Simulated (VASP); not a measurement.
# MoH3 (P4/mmm) in VASP: further runs

MoH3 is run at these levels: PBE; tasks: relaxation of cell and atoms.

All numbers are computed with VASP 6.6.1; they aren't measurements. Logs are shortened: lines on timing, memory, paths and dates and some standing lists are left out, and cuts for length are marked.

## Step 1: The cell of the first run

It takes space group P4/mmm (No. 123, tetragonal). The conventional cell has a = 2.777 Å, b = 2.777 Å, c = 6.496 Å, α = 90.00°, β = 90.00°, γ = 90.00°. H (site symmetry 4mm) has 1 H at 1.84 Å and 1 Mo at 2.33 Å within 2.4 Å. Within 2.6 Å of H (site symmetry 4/mmm) lie 4 Mo at 1.96 Å. Within 2.6 Å of Mo (site symmetry 4/mmm) lie 6 H at 1.96 to 2.33 Å.

The cell was generated, and may not be a known phase.

## Step 2: Relaxation of cell and atoms, PBE

INCAR reads:

```
SYSTEM = MoH3
  ALGO = Normal
  EDIFF = 1E-7
  EDIFFG = -0.08
  ENCUT = 500
  GGA = PE
  GGA_COMPAT = .FALSE.
  IBRION = 2
  ISIF = 3
  ISMEAR = 0
  LASPH = .TRUE.
  LCHARG = .FALSE.
  LREAL = .FALSE.
  LWAVE = .FALSE.
  NELM = 120
  NELMIN = 4
  NSW = 36
  PREC = Accurate
  SIGMA = 0.15
```

KPOINTS reads:

```
k-points
0
G
  5 5 2
  0 0 0
```

POSCAR reads:

```
MoH3
1.0
    2.7767191100      0.0000000000      0.0000000000
    0.0000000000      2.7767191100      0.0000000000
    0.0000000000      0.0000000000      6.4957544800
H Mo
3 1
Direct
    0.5000000000      0.5000000000      0.1414609300
    0.5000000000      0.5000000000      0.8585390700
    0.0000000000      0.0000000000      0.5000000000
    0.5000000000      0.5000000000      0.5000000000
```

Potentials or basis: VASP PAW PBE potentials, release 64 (H, Mo_sv).

On the command line:

```
$ cat potpaw_PBE.64/H/POTCAR potpaw_PBE.64/Mo_sv/POTCAR > POTCAR
$ mpirun -np 1 vasp_std > vasp.out
```

OUTCAR:

```text
SYSTEM = MoH3
   EDIFF = 1E-7
   EDIFFG = -0.08
   ENCUT = 500
   GGA = PE
   IBRION = 2
   ISIF = 3
   ISMEAR = 0
   LASPH = .TRUE.
   LREAL = .FALSE.
   NELM = 120
   NELMIN = 4
   NSW = 36
   PREC = Accurate

 ion  position               nearest neighbor table
   1  0.500  0.500  0.141-
   2  0.500  0.500  0.859-
   3  0.000  0.000  0.500-   4 1.96   4 1.96   4 1.96   4 1.96
   4  0.500  0.500  0.500-   3 1.96   3 1.96   3 1.96   3 1.96

  LATTYP: Found a simple tetragonal cell.
 ALAT       =     2.7767191100
 C/A-ratio  =     2.3393631918

  Lattice vectors:

 A1 = (   2.7767191100,   0.0000000000,   0.0000000000)
 A2 = (   0.0000000000,   2.7767191100,   0.0000000000)
 A3 = (   0.0000000000,   0.0000000000,   6.4957544800)

Analysis of symmetry for initial positions (statically):
=====================================================================
 Subroutine PRICEL returns:
 Original cell was already a primitive cell.

 Routine SETGRP: Setting up the symmetry group for a
 simple tetragonal supercell.

 Subroutine GETGRP returns: Found 16 space group operations
 (whereof 16 operations were pure point group operations)
 out of a pool of 16 trial point group operations.

The static configuration has the point symmetry D_4h.

Analysis of symmetry for dynamics (positions and initial velocities):
=====================================================================
 Subroutine PRICEL returns:
 Original cell was already a primitive cell.

 Routine SETGRP: Setting up the symmetry group for a
 simple tetragonal supercell.

 Subroutine GETGRP returns: Found 16 space group operations
 (whereof 16 operations were pure point group operations)
 out of a pool of 16 trial point group operations.

The dynamic configuration has the point symmetry D_4h.

 Subroutine INISYM returns: Found 16 space group operations
 (whereof 16 operations are pure point group operations),
 and found     1 'primitive' translations

----------------------------------------------------------------------------------------

                                     Primitive cell

  volume of cell :      50.0834

  direct lattice vectors                    reciprocal lattice vectors
     2.776719110  0.000000000  0.000000000     0.360137256  0.000000000  0.000000000
     0.000000000  2.776719110  0.000000000     0.000000000  0.360137256  0.000000000
     0.000000000  0.000000000  6.495754480     0.000000000  0.000000000  0.153946705

  length of vectors
     2.776719110  2.776719110  6.495754480     0.360137256  0.360137256  0.153946705

  position of ions in fractional coordinates (direct lattice)
     0.500000000  0.500000000  0.141460930
     0.500000000  0.500000000  0.858539070
     0.000000000  0.000000000  0.500000000
     0.500000000  0.500000000  0.500000000

  ion indices of the primitive-cell ions
   primitive index   ion index
                 1           1
                 2           2
                 3           3
                 4           4

----------------------------------------------------------------------------------------

 KPOINTS: k-points

Automatic generation of k-mesh.
 Grid dimensions read from file:
 generate k-points for:    5    5    2

 Generating k-lattice:

  Cartesian coordinates                     Fractional coordinates (reciprocal lattice)
     0.072027451  0.000000000  0.000000000     0.200000000  0.000000000  0.000000000
     0.000000000  0.072027451  0.000000000     0.000000000  0.200000000  0.000000000
     0.000000000  0.000000000  0.076973353     0.000000000  0.000000000  0.500000000

  Length of vectors
     0.072027451  0.072027451  0.076973353

  Shift w.r.t. Gamma in fractional coordinates (k-lattice)
     0.000000000  0.000000000  0.000000000

 Subroutine IBZKPT returns following result:
 ===========================================

 Found     12 irreducible k-points:

 Following reciprocal coordinates:
            Coordinates               Weight
  0.000000  0.000000  0.000000      1.000000
  0.200000  0.000000  0.000000      4.000000
[... 38 lines left out ...]
   LORBIT       =      0    0 simple, 1 ext, 2 COOP (PROOUT), +10 PAW based schemes
   GGA     = PE    functional components
   LHFCALC =     F    Hartree Fock is set to
   AEXX    =    0.0000 exact exchange contribution
   IVDW    =     0    specifies the selected vdW correction
   LEPSILON=     F    determine dielectric tensor
   LRPA    =     F    only Hartree local field effects (RPA)
 conjugate gradient relaxation of ions
 non-spin polarized calculation
 Gauss-broadening in eV      SIGMA  =   0.15
  energy-cutoff  :      500.00
  volume of cell :       50.08
 maximum number of plane-waves:      1282
   NGX = 11   NGY = 11   NGZ = 23

--------------------------------------- Ionic step        1  -------------------------------------------

 number of electron      16.9999999 magnetization

 Free energy of the ion-electron system (eV)
  ---------------------------------------------------
  ext. energy  EPLUGINS =         0.00000000
  ---------------------------------------------------
  free energy    TOTEN  =       -17.05758060 eV

  energy without entropy =      -17.02777229  energy(sigma->0) =      -17.04267644

------------------------ aborting loop because EDIFF is reached ----------------------------------------

  FORCE on cell =-STRESS in cart. coord.  units (eV):
  Direction    XX          YY          ZZ          XY          YZ          ZX
  --------------------------------------------------------------------------------------
  -------------------------------------------------------------------------------------
  Total       -1.8330684     -1.8330684    -10.5764493      0.0000000      0.0000000      0.0000000
  in kB      -58.6402428    -58.6402428   -338.3428284      0.0000000      0.0000000      0.0000000
  external PRESSURE =    -151.8744380 kB  Pullay stress =       0.0000000 kB
[... 460 lines left out ...]
 k-point    12 :       0.4000    0.4000    0.5000
  band No.  band energies     occupation
      1     -56.7383      2.00000
      2     -31.4217      2.00000
      3     -31.4047      2.00000
      4     -30.7662      2.00000
      5      -3.9061      2.00000
      6       1.2035      2.00000
      7       2.1707      2.00000
      8       2.8710      2.00000
      9       2.8792      2.00000
     10       6.9145      0.00000
     11       8.0592      0.00000
     12      12.4386      0.00000

[... ionic steps 4 to 11 ...]

--------------------------------------- Ionic step       12  -------------------------------------------

 number of electron      16.9999992 magnetization

------------------------ aborting loop because EDIFF is reached ----------------------------------------

  FORCE on cell =-STRESS in cart. coord.  units (eV):
  Direction    XX          YY          ZZ          XY          YZ          ZX
  --------------------------------------------------------------------------------------
  -------------------------------------------------------------------------------------
  Total       -0.3382129     -0.3382129      3.7788404      0.0000000      0.0000000      0.0000000
  in kB      -16.0949876    -16.0949876    179.8287066      0.0000000      0.0000000      0.0000000
  external PRESSURE =      49.2129105 kB  Pullay stress =       0.0000000 kB
[... 61 lines left out ...]
  energy  without entropy=      -19.4292873741  energy(sigma->0) =      -19.43514317

--------------------------------------- Ionic step       14  -------------------------------------------

 number of electron      16.9999996 magnetization

 Free energy of the ion-electron system (eV)
  ---------------------------------------------------
  ext. energy  EPLUGINS =         0.00000000
  ---------------------------------------------------
  free energy    TOTEN  =       -19.49849683 eV

  energy without entropy =      -19.48735513  energy(sigma->0) =      -19.49292598

 E-fermi :   5.0490     XC(G=0): -10.2317

 val. band max:        4.5978665437   @ k =   0.2000   0.0000   0.5000
 cond. band min:       5.1199397034   @ k =   0.4000   0.0000   0.0000
 fundamental gap:      0.5220731596
 Fermi energy:         5.0490226539

 k-point     1 :       0.0000    0.0000    0.0000
  band No.  band energies     occupation
      1     -56.0322      2.00000
      2     -30.0330      2.00000
      3     -29.6493      2.00000
      4     -29.6493      2.00000
      5      -4.5876      2.00000
      6      -2.9880      2.00000
      7       1.4067      2.00000
      8       5.3958      0.00108
      9       6.7554      0.00000
     10       6.7554      0.00000
     11       7.8957      0.00000
     12       8.7131      0.00000
[... 194 lines left out ...]
  FREE ENERGIE OF THE ION-ELECTRON SYSTEM (eV)
  ---------------------------------------------------
  free  energy   TOTEN  =       -19.4984968322 eV

  energy  without entropy=      -19.4873551263  energy(sigma->0) =      -19.49292598

 reached required accuracy - stopping structural energy minimisation
```

Wall time 2.5 min (1 thread of Intel Xeon 8481C, shared host); peak memory 0.16 GiB.

Results:

```yaml
Free_energy: -19.4985 eV
Relaxed_volume: 8.51 Å³/atom
Relaxed_cell: a = 2.707 Å, b = 2.707 Å, c = 4.647 Å, α = 90.00°, β = 90.00°, γ = 90.00°
Space_group_after_relaxing_to_0.1_Å: P4/mmm (No. 123)
Energy_gained_by_relaxing: 610.2 meV/atom
Ionic_steps: 14
Pressure_after_relaxing: 0.9 GPa
Largest_force_after_relaxing: 0.039 eV/Å
Band_gap_on_the_k_mesh: zero (an odd number of electrons rules out a gap without spin polarisation)
```

Forces in eV/Å, atoms in the order of the input:
```
H    0.000  0.000 -0.039
H    0.000  0.000  0.039
H    0.000  0.000  0.000
Mo   0.000  0.000  0.000
```

Step by step:
```
step  energy change (eV)  largest force (eV/Å)  pressure (GPa)  volume (Å³)
   1              0.0000                0.5750          -15.19        50.08
   2             -1.3098                0.0499           -9.37        41.78
   3             -1.6860                0.9046           -1.76        37.74
   4             -1.7185                1.5844            3.23        36.02
   5             -1.7200                1.3801            1.74        36.48
   6             -1.9791                1.5989           -1.12        35.98
   7             -2.2031                1.2578            0.69        34.16
   8             -2.1990                1.6946           -2.32        35.32
   9             -2.3309                1.1478           -2.09        34.76
  10             -2.3318                0.6166           -1.45        34.55
  11             -2.3360                0.8657           -1.71        34.64
  12             -2.1303                4.1037            4.92        33.67
  13             -2.3834                0.3162           -0.40        34.29
  14             -2.4409                0.0391            0.90        34.05
```

Final structure:
```xyz
4
Lattice="2.7070 0.0000 0.0000 0.0000 2.7070 0.0000 0.0000 0.0000 4.6473" Properties=species:S:1:pos:R:3 pbc="T T T"
H     1.3535    1.3535    0.4522
H     1.3535    1.3535    4.1951
H     0.0000    0.0000    2.3236
Mo    1.3535    1.3535    2.3236
```

Caveat: the k points lie up to 0.68 Å⁻¹ apart in the final cell, too coarse for converged energies and pressures of a metal; the volume moved by over 15 % at a fixed basis, so the end points are rough; an odd number of electrons without spin polarisation forces a metal; a magnetic or distorted state may lie lower; the relaxation stopped at a loose force limit of 0.08 eV/Å, so its end isn't a converged minimum.

## Step 3: Relaxation of cell and atoms, PBE

This run uses another cell than the first one, of 10.67 Å³/atom.

INCAR reads:

```
PREC = Accurate ; ENCUT = 500
EDIFF = 1E-7 ; ISMEAR = 0
SIGMA = 0.15 ; LREAL = F
LASPH = T ; NELM = 120
ALGO = Normal ; ISIF = 3
LWAVE = F ; LCHARG = F
GGA = PE ; IBRION = 2
NSW = 36 ; EDIFFG = -0.08
GGA_COMPAT = F ; NELMIN = 4
```

KPOINTS reads:

```
Automatic mesh
0
Gamma
  5 5 3
```

POSCAR reads:

```
MoH3
1.0
    3.0861801500      0.0000000000      0.0000000000
    0.0000000000      3.0861801500      0.0000000000
    0.0000000000      0.0000000000      4.4813946500
H Mo
3 1
Direct
    0.5000000000      0.0000000000      0.0000000000
    0.0000000000      0.5000000000      0.0000000000
    0.0000000000      0.0000000000      0.5000000000
    0.5000000000      0.5000000000      0.5000000000
```

Potentials or basis: VASP PAW PBE potentials, release 64 (H, Mo_sv).

On the command line:

```
$ cat potpaw_PBE.64/H/POTCAR potpaw_PBE.64/Mo_sv/POTCAR > POTCAR
$ mpirun -np 1 vasp_std > vasp.out
```

It took 2 min on 1 thread of Intel Xeon 8481C, shared host; peak memory 0.17 GiB.

It converged, with:

```yaml
Free_energy: -19.8060 eV
Relaxed_volume: 6.14 Å³/atom
Relaxed_cell: a = 2.876 Å, b = 2.876 Å, c = 2.971 Å, α = 90.00°, β = 90.00°, γ = 90.00°
Space_group_after_relaxing_to_0.1_Å: Pm-3m (No. 221)
Energy_gained_by_relaxing: 866.0 meV/atom
Ionic_steps: 14
Pressure_after_relaxing: 0.3 GPa
Band_gap_on_the_k_mesh: zero (an odd number of electrons rules out a gap without spin polarisation)
```

Stress tensor (GPa, compression positive):
```
-0.42  0.00  0.00
 0.00 -0.42  0.00
 0.00  0.00  1.87
```

The path:
```
step  energy change (eV)  largest force (eV/Å)  pressure (GPa)  volume (Å³)
   1              0.0000                0.0000          -30.50        42.68
   2             -2.0943                0.0000          -20.75        31.31
   3             -2.5908                0.0000           -2.47        26.64
   4             -2.6233                0.0000            7.45        25.18
   5             -3.2622                0.0000           23.07        22.49
   6             -3.2630                0.0000           22.62        22.54
   7             -3.4349                0.0000           -5.61        25.46
   8             -3.4437                0.0000           -1.06        24.85
   9             -3.4437                0.0000           -1.44        24.89
  10             -3.4496                0.0000           -0.61        24.77
  11             -3.4622                0.0000            1.90        24.41
  12             -3.4607                0.0000            3.16        24.23
  13             -3.4626                0.0000            2.27        24.35
  14             -3.4638                0.0000            0.34        24.57
```

Final structure:
```yaml
crystal:
  lattice:
    - [2.87579, 0.00000, 0.00000]
    - [0.00000, 2.87579, 0.00000]
    - [0.00000, 0.00000, 2.97065]
  atoms:
    - { symbol: H, position: [0.50000, 0.00000, 0.00000] }
    - { symbol: H, position: [0.00000, 0.50000, 0.00000] }
    - { symbol: H, position: [0.00000, 0.00000, 0.50000] }
    - { symbol: Mo, position: [0.50000, 0.50000, 0.50000] }
```

Levels at points of the mesh, in eV from the Fermi level:
```csv
k point,band 5,band 6,band 7,band 8,band 9,band 10,band 11,band 12
"(0.00, 0.00, 0.00)",-11.90,-5.73,-5.32,1.56,1.56,1.86,5.83,8.35
```

Caveat: the k points lie up to 0.71 Å⁻¹ apart in the final cell, too coarse for converged energies and pressures of a metal; the volume moved by over 15 % at a fixed basis, so the end points are rough; an odd number of electrons without spin polarisation forces a metal; a magnetic or distorted state may lie lower.

## Step 4: Relaxation of cell and atoms, PBE

This run uses another cell than the first one, of 12.22 Å³/atom.

INCAR reads:

```
SYSTEM = MoH3
PREC = Accurate
ENCUT = 500
EDIFF = 1E-7
ISMEAR = 0
SIGMA = 0.15
LREAL = .FALSE.
LASPH = .TRUE.
NELM = 120
ALGO = Normal
ISIF = 3
LWAVE = .FALSE.
LCHARG = .FALSE.
GGA = PE
IBRION = 2
NSW = 36
EDIFFG = -0.08
GGA_COMPAT = .FALSE.
NELMIN = 4
```

KPOINTS reads:

```
regular mesh
0
G
  4 4 4
  0 0 0
```

POSCAR reads:

```
MoH3
1.0
    3.7868718800      0.0000000000      0.0000000000
    0.0000000000      3.7868718800      0.0000000000
    0.0000000000      0.0000000000      3.4098501400
H Mo
3 1
Direct
    0.5000000000      0.5000000000      0.5000000000
    0.0000000000      0.0000000000      0.5000000000
    0.5000000000      0.5000000000      0.0000000000
    0.0000000000      0.0000000000      0.0000000000
```

On the command line:

```
$ cat potpaw_PBE.64/H/POTCAR potpaw_PBE.64/Mo_sv/POTCAR > POTCAR
$ mpirun -np 1 vasp_std > vasp.out
```

It took 60 s on 1 thread of Intel Xeon 8481C, shared host; peak memory 0.17 GiB.

Results (log left out):

```yaml
Free_energy: -17.8191 eV
Relaxed_volume: 6.91 Å³/atom
Relaxed_cell: a = 2.797 Å, b = 2.797 Å, c = 3.532 Å, α = 90.00°, β = 90.00°, γ = 90.00°
Space_group_after_relaxing_to_0.1_Å: P4/mmm (No. 123)
Energy_gained_by_relaxing: 865.5 meV/atom
Ionic_steps: 11
Pressure_after_relaxing: -0.1 GPa
Band_gap_on_the_k_mesh: zero (an odd number of electrons rules out a gap without spin polarisation)
```

Stress tensor (GPa, compression positive):
```
-0.73  0.00  0.00
 0.00 -0.73  0.00
 0.00  0.00  1.17
```

The path:
```
step  energy change (eV)  largest force (eV/Å)  pressure (GPa)  volume (Å³)
   1              0.0000                0.0000          -16.83        48.90
   2             -1.2299                0.0000          -17.29        40.30
   3             -1.7672                0.0000           93.30        20.08
   4             -2.4766                0.0000           -9.70        32.19
   5             -3.0169                0.0000           16.73        25.73
   6             -3.0886                0.0000           32.01        23.83
   7             -3.2586                0.0000           21.68        24.71
   8             -3.4509                0.0000            2.72        27.15
   9             -3.4569                0.0000           -0.96        27.78
  10             -3.4569                0.0000           -0.61        27.71
  11             -3.4619                0.0000           -0.09        27.63
```

Final structure:
```yaml
crystal:
  lattice:
    - [2.79692, 0.00000, 0.00000]
    - [0.00000, 2.79692, 0.00000]
    - [0.00000, 0.00000, 3.53167]
  atoms:
    - { symbol: H, position: [0.50000, 0.50000, 0.50000] }
    - { symbol: H, position: [0.00000, 0.00000, 0.50000] }
    - { symbol: H, position: [0.50000, 0.50000, 0.00000] }
    - { symbol: Mo, position: [0.00000, 0.00000, 0.00000] }
```

Levels at points of the mesh, in eV from the Fermi level:
```
           k point  band 5  band 6  band 7  band 8  band 9  band 10  band 11  band 12
(0.00, 0.00, 0.00)  -10.67   -7.07   -3.12    1.67    1.67     2.62     3.25     5.11
(0.50, 0.00, 0.00)   -6.73   -6.71   -3.07   -1.80   -0.08     0.92     2.02     5.63
(0.50, 0.50, 0.00)   -8.72   -5.54   -0.77   -0.77    0.79     3.20     3.20     4.54
(0.00, 0.00, 0.50)   -8.41   -7.54   -2.97    0.83    0.94     0.94     2.66     2.90
(0.50, 0.00, 0.50)   -6.02   -4.45   -3.25   -2.85    0.03     1.43     1.48     2.67
(0.50, 0.50, 0.50)   -7.92   -2.41   -2.41   -2.05   -1.40     1.55     4.56     6.94
```

Caveat: the k points lie up to 0.56 Å⁻¹ apart in the final cell, too coarse for converged energies and pressures of a metal; the volume moved by over 15 % at a fixed basis, so the end points are rough; an odd number of electrons without spin polarisation forces a metal; a magnetic or distorted state may lie lower.

## Step 5: Overview

| cell | k mesh | gap on the mesh (eV) | pressure (GPa) | relaxed volume (Å³/atom) |
| --- | --- | --- | --- | --- |
| relaxed from a = 2.777, b = 2.777, c = 6.496 Å, 4 atoms, atomic positions A | 5 × 5 × 2 | none | 0.9 | - |
| relaxed from a = 3.086, b = 3.086, c = 4.481 Å, 4 atoms, atomic positions B | 5 × 5 × 3 | none | 0.3 | 6.14 |
| relaxed from a = 3.787, b = 3.787, c = 3.410 Å, 4 atoms, atomic positions C | 4 × 4 × 4 | none | -0.1 | 6.91 |

Alike in all rows: task relaxation of cell and atoms; level PBE; potentials or basis VASP PAW PBE potentials, release 64 (H, Mo_sv); no spin polarisation; cutoff (eV) 500; smearing gaussian 0.15 eV.

Caveats: all runs use coarse meshes; the volume moved by over 15 % at a fixed basis, so the end points are rough; an odd number of electrons without spin polarisation forces a metal; a magnetic or distorted state may lie lower; the relaxation stopped at a loose force limit of 0.08 eV/Å, so its end isn't a converged minimum (at least some runs).

Total energies depend on the potentials used, so only differences within one code and one set of settings carry meaning.

The gap in the log of VASP goes by the Fermi energy; the results here count the filled bands.